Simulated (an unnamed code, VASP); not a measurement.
## One calculation of Si, two programs

```
CELL_PARAMETERS angstrom
-0.02633 2.71767 2.71767
2.71767 -0.02633 2.71767
2.71767 2.71767 -0.02633
ATOMIC_POSITIONS crystal
Si 0.99936 0.99936 0.99936
Si 0.25064 0.25064 0.25064
```

Alike in both runs: task single point; functional HSE06; k mesh 6 × 6 × 6; no spin polarisation.

|  | VASP | unnamed code |
| --- | --- | --- |
| version | VASP 6.6.1 | unnamed code |
| potentials or method | VASP PAW PBE potentials, release 64 (Si) | scalar-relativistic, plane waves, PAW |
| plane-wave cutoff (eV) | 400 | 420 |
| occupations | gaussian, width 0.01 eV | fixed |
| valence electrons in the cell | 8 | 8 |

VASP gave:

```
gap on the k mesh at the Fermi level (eV) : 1.16
least direct gap on the mesh (eV)         : 3.17
```

Question: Which values does the unnamed code return?

Answer: gap on the k mesh at the Fermi level (eV): 1.15; least direct gap on the mesh (eV): 3.16.

Time and hardware:

|  | VASP | unnamed code |
| --- | --- | --- |
| wall time | not given | 16 s |
| run on | 1 core | 4 threads |
| processor | virtual AMD Turin | AMD EPYC 7R43 (Zen 3) |
| launch command | `mpirun -np 1 vasp_std > vasp.out` | `dft run input.yaml --threads 4 --pin off --max-ram 8192MiB --backend cpu --events-out ev --progress --plain --runs-dir out` |

Each run was timed once on a host shared with other jobs, which can slow it. A run may also have computed things that aren't shown. The unnamed code was a development build.
